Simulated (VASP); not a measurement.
Here is a VASP 6.6.1 calculation.

INCAR

```
SYSTEM = In
PREC = Accurate ; ENCUT = 600
EDIFF = 1E-8 ; ISMEAR = -1
SIGMA = 0.05 ; LREAL = .FALSE.
LASPH = .TRUE. ; NELM = 60
ALGO = Normal ; ISIF = 3
LWAVE = .FALSE. ; LCHARG = .FALSE.
GGA = PS ; NBANDS = 12
IBRION = 6 ; NFREE = 2
POTIM = 0.015 ; NSW = 1
```

Contents of KPOINTS:

```
regular mesh
0
G
  10 10 10
  0 0 0
```

File POSCAR:

```
In
1.0
   -1.6254700000      1.6254700000      2.4737000000
    1.6254700000     -1.6254700000      2.4737000000
    1.6254700000      1.6254700000     -2.4737000000
In
1
Direct
    0.0000000000      0.0000000000      0.0000000000
```

Potentials or basis: VASP PAW PBE potentials, release 64 (In_d).

The run is started by

```sh
$ cat potpaw_PBE.64/In_d/POTCAR > POTCAR
$ mpirun -np 1 vasp_std > vasp.out
```

Question: What does it give for the Voigt bulk modulus?

Answer: 41 GPa.

Clamped-ion elastic tensor (GPa):
```
75 19 33  0  0  0
19 75 33  0  0  0
33 33 45  0  0  0
 0  0  0 -3  0  0
 0  0  0  0 -3  0
 0  0  0  0  0  1
```

Note on the elastic constants: the pressures along x, y and z are −0.03, −0.03 and −2.8 GPa, from OUTCAR's first "in kB" line. With IBRION = 6, VASP's tables follow a convention in which the nine constants of the upper-left block (C11, C12, …, C33) lack the cell's pressure, while stability, moduli and sound speeds follow from the slopes of stress against strain, which include it. So each of those nine had the mean of the pressures along its two axes added, and the others, such as C44, are unchanged. For a stress that isn't hydrostatic this is approximate, and the constants may still be off by about 2.7 GPa.

Caveat: the elastic tensor has a negative eigenvalue, so either the cell is unstable as it stands or the mesh is too thin; the PAW data sets were made with another functional, which shifts forces and pressure a little.

Timing: the PBEsol elastic-constant run behind this needed 28 min of wall time on one MPI rank of AMD EPYC 7R43 (Zen 3). The host was shared with other jobs.
